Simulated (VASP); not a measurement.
**CoO: single point with PBE**

Crystal: CoO.

```
Co O
1.0
    -1.52784    1.52784    2.13498
     1.52784   -1.52784    2.13498
     1.52784    1.52784   -2.13498
Co O
1 1
Direct
  0.00000 0.00000 0.00000
  0.50000 0.50000 0.00000
```

| Quantity | Value |
| --- | --- |
| Program | VASP 6.6.1 |
| Task | single point |
| Functional | PBE |
| Potentials or basis | VASP PAW PBE potentials, release 64 (Co_sv, O) |
| Cutoff | 700 eV |
| k mesh | 12 × 12 × 12 |
| Occupations | fermi-dirac, width 0.05 eV |
| Spin | collinear spin, ferromagnetic start |
| Starting moments | [2.0, 0.0] μB |
| Dipole correction | no |
| Further INCAR settings | ALGO = Normal; EDIFF = 1e-06; NBANDS = 22 |

```
Pressure                                              : -7.3 GPa
Band gap on the k mesh                                : zero (filled and empty bands overlap)
Net moment                                            : 2.97 μB per cell
Site moments                                          : Co +2.55; O +0.31 μB
Valence electrons inside the program's atomic spheres : Co 14.85; O 4.97
```

Stress tensor (GPa, compression positive):
```
-7.26  0.00  0.00
 0.00 -7.26  0.00
 0.00  0.00 -7.40
```

Levels at points of the mesh, in eV from the Fermi level:
Spin up:
| k point | band 10 | band 11 | band 12 | band 13 | band 14 | band 15 | band 16 | band 17 |
| --- | --- | --- | --- | --- | --- | --- | --- | --- |
| (0.00, 0.00, 0.00) | -3.06 | -3.02 | -3.02 | -2.96 | 0.77 | 16.67 | 17.77 | 17.77 |
| (0.50, 0.00, 0.00) | -2.36 | -1.84 | -0.03 | 0.04 | 4.93 | 8.99 | 13.02 | 13.28 |
| (0.50, 0.50, 0.00) | -2.97 | -2.50 | -2.14 | -2.05 | 5.57 | 9.52 | 11.51 | 15.27 |
| (0.50, 0.50, 0.50) | -2.93 | -2.51 | -2.15 | -2.15 | 5.59 | 9.67 | 11.40 | 15.22 |
Spin down:
| k point | band 6 | band 7 | band 8 | band 9 | band 10 | band 11 | band 12 | band 13 | band 14 | band 15 |
| --- | --- | --- | --- | --- | --- | --- | --- | --- | --- | --- |
| (0.00, 0.00, 0.00) | -2.51 | -2.45 | -2.45 | -1.05 | -1.05 | -1.02 | 0.10 | 0.15 | 1.32 | 16.55 |
| (0.50, 0.00, 0.00) | -7.35 | -4.46 | -4.42 | -0.13 | -0.08 | 0.18 | 2.64 | 2.67 | 5.22 | 9.80 |
| (0.50, 0.50, 0.00) | -6.19 | -3.73 | -3.62 | -2.10 | 0.10 | 0.15 | 0.56 | 1.00 | 6.44 | 9.99 |
| (0.50, 0.50, 0.50) | -6.18 | -3.71 | -3.71 | -2.12 | 0.14 | 0.14 | 0.63 | 0.96 | 6.44 | 10.13 |

It took 4.2 min on 1 thread of AMD EPYC 7R13 Processor (Zen 3), with other jobs on the host, peak memory 0.26 GiB.

Caveat: the cell stands under tension; a cell with one magnetic atom can't hold antiferromagnetic order, which such compounds often take; semilocal functionals often make such compounds metallic where correlation or magnetic order opens a gap, which also shifts bond lengths. With open d or f shells a metallic result of PBE can be an artefact of self-interaction; +U or a hybrid may open a gap.
